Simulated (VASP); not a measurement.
# AlCo (NiAs type) (P6_3/mmc) in VASP: single point with PBE

Aim: the single point of AlCo (NiAs type) with PBE.

Everything below comes from runs of VASP 6.6.1. Logs are shortened: lines on timing, memory, paths and dates and some standing lists are left out, and cuts for length are marked.

## (1) The cell of the first run

It takes space group P6_3/mmc (No. 194, hexagonal). Conventional cell: a = 2.729 Å, b = 2.729 Å, c = 7.583 Å, α = 90.00°, β = 90.00°, γ = 120.00°. Within 3.3 Å of Co (site symmetry -3m) lie 6 Al at 2.47 Å and 6 Co at 2.73 Å. Within 3.3 Å of Al (site symmetry -6m2) lie 6 Co at 2.47 Å and 6 Al at 2.73 Å.

## (2) Single point, PBE

INCAR reads:

```
SYSTEM = AlCo
ALGO = Normal
EDIFF = 1E-6
ENCUT = 520
GGA = PE
ISIF = 2
ISMEAR = -1
LASPH = .TRUE.
LCHARG = .FALSE.
LREAL = .FALSE.
LWAVE = .FALSE.
NBANDS = 20
NELM = 80
PREC = Accurate
SIGMA = 0.1
```

KPOINTS reads:

```
k-points
0
G
  10 10 6
  0 0 0
```

POSCAR reads:

```
AlCo
1.0
    2.7289467686      0.0000000000      0.0000000000
   -1.3644733843      2.3633372272      0.0000000000
    0.0000000000      0.0000000000      7.5833341311
Co Al
2 2
Direct
    0.0000000000      0.0000000000      0.0000000000
    0.0000000000      0.0000000000      0.5000000000
    0.3333333333      0.6666666667      0.2500000000
    0.6666666667      0.3333333333      0.7500000000
```

Potentials or basis: VASP PAW PBE potentials, release 64 (Co, Al).

On the command line:

```console
> cat potpaw_PBE.64/Co/POTCAR potpaw_PBE.64/Al/POTCAR > POTCAR
> mpirun -np 1 vasp_std > vasp.out
```

OUTCAR:

```text
SYSTEM = AlCo
   EDIFF = 1E-6
   ENCUT = 520
   GGA = PE
   ISIF = 2
   ISMEAR = -1
   LASPH = .TRUE.
   LREAL = .FALSE.
   NELM = 80
   PREC = Accurate

 ion  position               nearest neighbor table
   1  0.000  0.000  0.000-   3 2.47   4 2.47   4 2.47   3 2.47   4 2.47   3 2.47
   2  0.000  0.000  0.500-   3 2.47   4 2.47   4 2.47   3 2.47   4 2.47   3 2.47
   3  0.333  0.667  0.250-   1 2.47   2 2.47   1 2.47   2 2.47   1 2.47   2 2.47
   4  0.667  0.333  0.750-   1 2.47   2 2.47   1 2.47   2 2.47   1 2.47   2 2.47

  LATTYP: Found a hexagonal cell.
 ALAT       =     2.7289467686
 C/A-ratio  =     2.7788501477

  Lattice vectors:

 A1 = (   2.7289467686,   0.0000000000,   0.0000000000)
 A2 = (  -1.3644733843,   2.3633372272,   0.0000000000)
 A3 = (   0.0000000000,   0.0000000000,   7.5833341311)

Analysis of symmetry for initial positions (statically):
=====================================================================
 Subroutine PRICEL returns:
 Original cell was already a primitive cell.

 Routine SETGRP: Setting up the symmetry group for a
 hexagonal supercell.

 Subroutine GETGRP returns: Found 24 space group operations
 (whereof 12 operations were pure point group operations)
 out of a pool of 24 trial point group operations.

The static configuration has the point symmetry D_3d.
 The point group associated with its full space group is D_6h.

Analysis of symmetry for dynamics (positions and initial velocities):
=====================================================================
 Subroutine PRICEL returns:
 Original cell was already a primitive cell.

 Routine SETGRP: Setting up the symmetry group for a
 hexagonal supercell.

 Subroutine GETGRP returns: Found 24 space group operations
 (whereof 12 operations were pure point group operations)
 out of a pool of 24 trial point group operations.

The dynamic configuration has the point symmetry D_3d.
 The point group associated with its full space group is D_6h.

 Subroutine INISYM returns: Found 24 space group operations
 (whereof 12 operations are pure point group operations),
 and found     1 'primitive' translations

----------------------------------------------------------------------------------------

                                     Primitive cell

  volume of cell :      48.9081

  direct lattice vectors                    reciprocal lattice vectors
     2.728946769  0.000000000  0.000000000     0.366441739  0.211565237  0.000000000
    -1.364473384  2.363337227  0.000000000     0.000000000  0.423130474  0.000000000
     0.000000000  0.000000000  7.583334131     0.000000000  0.000000000  0.131868118

  length of vectors
     2.728946769  2.728946769  7.583334131     0.423130474  0.423130474  0.131868118

  position of ions in fractional coordinates (direct lattice)
     0.000000000  0.000000000  0.000000000
     0.000000000  0.000000000  0.500000000
     0.333333333  0.666666667  0.250000000
     0.666666667  0.333333333  0.750000000

  ion indices of the primitive-cell ions
   primitive index   ion index
                 1           1
                 2           2
                 3           3
                 4           4

----------------------------------------------------------------------------------------

 KPOINTS: k-points

Automatic generation of k-mesh.
 Grid dimensions read from file:
 generate k-points for:   10   10    6

 Generating k-lattice:

  Cartesian coordinates                     Fractional coordinates (reciprocal lattice)
     0.036644174  0.021156524  0.000000000     0.100000000  0.000000000  0.000000000
     0.000000000  0.042313047  0.000000000     0.000000000  0.100000000  0.000000000
     0.000000000  0.000000000  0.021978020     0.000000000  0.000000000  0.166666667

  Length of vectors
     0.042313047  0.042313047  0.021978020

  Shift w.r.t. Gamma in fractional coordinates (k-lattice)
     0.000000000  0.000000000  0.000000000

 Subroutine IBZKPT returns following result:
 ===========================================

 Found     56 irreducible k-points:

 Following reciprocal coordinates:
            Coordinates               Weight
  0.000000  0.000000  0.000000      1.000000
  0.100000  0.000000  0.000000      6.000000
  0.200000  0.000000  0.000000      6.000000
  0.300000  0.000000  0.000000      6.000000
  0.400000  0.000000  0.000000      6.000000
  0.500000  0.000000  0.000000      3.000000
[... 16 lines left out ...]
  0.300000  0.100000  0.166667     24.000000
  0.400000  0.100000  0.166667     24.000000
 [... further k-points ...]
   k-points           NKPTS =     56   k-points in BZ     NKDIM =     56   number of bands    NBANDS=     20
   number of dos      NEDOS =    301   number of ions     NIONS =      4
   total plane-waves  NPLWV =  22400
   dimension x,y,z NGX =    20 NGY =   20 NGZ =   56
   dimension x,y,z NGXF=    40 NGYF=   40 NGZF=  112
   ions per type =               2   2
   NGX,Y,Z   is equivalent  to a cutoff of  12.18, 12.18, 12.28 a.u.
   NGXF,Y,Z  is equivalent  to a cutoff of  24.37, 24.37, 24.55 a.u.
 SYSTEM =  AlCo
   PREC   = accura    normal or accurate (medium, high low for compatibility)
   ISTART =      0    job   : 0-new  1-cont  2-samecut
   ICHARG =      2    charge: 1-file 2-atom 10-const
   ISPIN  =      1    spin polarized calculation?
   LNONCOLLINEAR =      F non collinear calculations
   LSORBIT =      F    spin-orbit coupling
   LASPH  =      T    aspherical Exc in radial PAW
   ENCUT  =  520.0 eV  38.22 Ry    6.18 a.u.   5.07  5.07 14.10*2*pi/ulx,y,z
   NELM   =     80;   NELMIN=  2; NELMDL= -5     # of ELM steps
   EDIFF  = 0.1E-05   stopping-criterion for ELM
   LREAL  =      F    real-space projection
   EDIFFG = 0.1E-04   stopping-criterion for IOM
   NSW    =      0    number of steps for IOM
   IBRION =     -1    ionic relax: 0-MD 1-quasi-New 2-CG
   NFREE  =      0    steps in history (QN), initial steepest desc. (CG)
   ISIF   =      2    stress and relaxation
   ISYM   =      2    0-nonsym 1-usesym 2-fastsym
   POTIM  = 0.5000    time-step for ionic-motion
   TEBEG  =    0.0;   TEEND  =   0.0 temperature during run
   PSTRESS=    0.0 pullay stress
   NELECT =      24.0000    total number of electrons
   NUPDOWN=      -1.0000    fix difference up-down
   EMIN   =  10.00;   EMAX   =-10.00  energy-range for DOS
   EFERMI =   0.00;   METHOD = LEGACY
   ISMEAR =    -1;   SIGMA  =   0.10  broadening in eV -4-tet -1-fermi 0-gaus
   EFERMI_NEDOS =   21; number of points for ismear=-14 and -15
   IALGO  =     38    algorithm
   IMIX   =      4    mixing-type and parameters
     AMIX     =   0.40;   BMIX     =  1.00
     AMIX_MAG =   1.60;   BMIX_MAG =  1.00
  volume/ion in A,a.u.               =      12.23        82.51
  Fermi-wavevector in a.u.,A,eV,Ry     =   1.291274  2.440153 22.686183  1.667387
  Thomas-Fermi vector in A             =   2.423054
   LORBIT       =      0    0 simple, 1 ext, 2 COOP (PROOUT), +10 PAW based schemes
   GGA     = PE    functional components
   LHFCALC =     F    Hartree Fock is set to
   AEXX    =    0.0000 exact exchange contribution
   IVDW    =     0    specifies the selected vdW correction
   LEPSILON=     F    determine dielectric tensor
   LRPA    =     F    only Hartree local field effects (RPA)
 non-spin polarized calculation
  energy-cutoff  :      520.00
  volume of cell :       48.91
 maximum number of plane-waves:      1334
   NGX = 11   NGY = 11   NGZ = 29

 number of electron      23.9999992 magnetization

 Free energy of the ion-electron system (eV)
  ---------------------------------------------------
  ext. energy  EPLUGINS =         0.00000000
  ---------------------------------------------------
  free energy    TOTEN  =       -22.90085168 eV

  energy without entropy =      -22.76834998  energy(sigma->0) =      -22.83460083

 E-fermi :   9.6586     XC(G=0): -11.9973

 val. band max:        9.6536281420   @ k =   0.3000   0.1000   0.0000
 cond. band min:       9.6668574663   @ k =   0.3000   0.1000   0.3333
 fundamental gap:      0.0132293242
 Fermi energy:         9.6586118300

 k-point     1 :       0.0000    0.0000    0.0000
  band No.  band energies     occupation
      1      -1.0177      2.00000
      2       0.7879      2.00000
      3       2.7637      2.00000
      4       6.4939      2.00000
      5       8.0273      2.00000
      6       8.3469      2.00000
[... 12 lines left out ...]
     19      24.1992      0.00000
     20      24.1992      0.00000

 k-point     2 :       0.1000    0.0000    0.0000
  band No.  band energies     occupation
      1      -0.7488      2.00000
      2       1.0165      2.00000
      3       3.0450      2.00000
      4       6.6500      2.00000
      5       8.0209      2.00000
      6       8.0835      2.00000
[... 12 lines left out ...]
     19      21.5431      0.00000
     20      22.8787      0.00000

 k-point     3 :       0.2000    0.0000    0.0000
  band No.  band energies     occupation
      1       0.0464      2.00000
      2       1.6903      2.00000
      3       3.8598      2.00000
      4       7.0184      2.00000
      5       7.5125      2.00000
      6       7.9482      2.00000
[... 12 lines left out ...]
     19      20.7944      0.00000
     20      21.2012      0.00000

 k-point     4 :       0.3000    0.0000    0.0000
  band No.  band energies     occupation
      1       1.3284      2.00000
      2       2.7637      2.00000
      3       5.0742      2.00000
      4       7.1727      2.00000
      5       7.2010      2.00000
      6       7.7029      2.00000
[... 429 lines left out ...]
 k-point    23 :       0.3000    0.1000    0.1667
  band No.  band energies     occupation
      1       2.3704      2.00000
      2       3.4366      2.00000
      3       5.9978      2.00000
      4       6.9436      2.00000
      5       7.2715      2.00000
      6       7.5582      2.00000
[... 12 lines left out ...]
     19      16.5940      0.00000
     20      18.1734      0.00000

 k-point    24 :       0.4000    0.1000    0.1667
  band No.  band energies     occupation
      1       4.1177      2.00000
      2       4.8494      2.00000
      3       6.1826      2.00000
      4       6.3228      2.00000
      5       7.1379      2.00000
      6       7.2123      2.00000
[... 12 lines left out ...]
     19      15.8447      0.00000
     20      17.8034      0.00000

 [... further k-points ...]

------------------------ aborting loop because EDIFF is reached ----------------------------------------

  FORCE on cell =-STRESS in cart. coord.  units (eV):
  Direction    XX          YY          ZZ          XY          YZ          ZX
  --------------------------------------------------------------------------------------
  -------------------------------------------------------------------------------------
  Total        0.0413175      0.0413175     -0.0881937      0.0000000     -0.0000000      0.0000000
  in kB        1.3535180      1.3535180     -2.8891313      0.0000000     -0.0000000      0.0000000
  external PRESSURE =      -0.0606985 kB  Pullay stress =       0.0000000 kB

 VOLUME and BASIS-vectors are now :
 -----------------------------------------------------------------------------
  energy-cutoff  :      520.00
  volume of cell :       48.91
      direct lattice vectors                 reciprocal lattice vectors
     2.728946769  0.000000000  0.000000000     0.366441739  0.211565237  0.000000000
    -1.364473384  2.363337227  0.000000000     0.000000000  0.423130474  0.000000000
     0.000000000  0.000000000  7.583334131     0.000000000  0.000000000  0.131868118

 POSITION                                       TOTAL-FORCE (eV/Angst)
 -----------------------------------------------------------------------------------
      0.00000      0.00000      0.00000        -0.000000      0.000000      0.000000
      0.00000      0.00000      3.79167        -0.000000      0.000000      0.000000
     -0.00000      1.57556      1.89583         0.000000      0.000000      0.000000
      1.36447      0.78778      5.68750        -0.000000     -0.000000      0.000000
 -----------------------------------------------------------------------------------
    total drift:                               -0.000000      0.000000      0.000000

  FREE ENERGIE OF THE ION-ELECTRON SYSTEM (eV)
  ---------------------------------------------------
  free  energy   TOTEN  =       -22.9008516773 eV

  energy  without entropy=      -22.7683499792  energy(sigma->0) =      -22.83460083
```

Run time: 57 s. Hardware: 1 thread of Intel Xeon 8259CL, shared host; peak memory 0.19 GiB.

What came out:

- Free energy: -22.9009 eV
- Pressure: 0.0 GPa
- Band gap on the k mesh: zero (bands 12 and 13 overlap by 1.27 eV)

Levels at points of the mesh, in eV from the Fermi level:
```csv
k point,band 8,band 9,band 10,band 11,band 12,band 13,band 14,band 15,band 16,band 17
"(0.00, 0.00, 0.00)",-1.30,-1.30,-1.07,-0.63,-0.63,-0.52,-0.52,3.91,10.48,13.20
"(0.50, 0.00, 0.00)",-1.12,-1.06,-0.89,-0.78,0.11,0.11,1.26,2.33,3.45,5.18
"(0.00, 0.00, 0.50)",-1.31,-1.31,-1.31,-0.58,-0.58,-0.58,-0.58,6.94,6.94,13.86
"(0.50, 0.00, 0.50)",-1.78,-0.98,-0.98,0.11,0.11,0.33,0.33,3.78,3.78,4.21
```

Caveat: the run has no spin polarisation. Spin polarisation is off, so any magnetic state and its effect on volume and gap are missing.
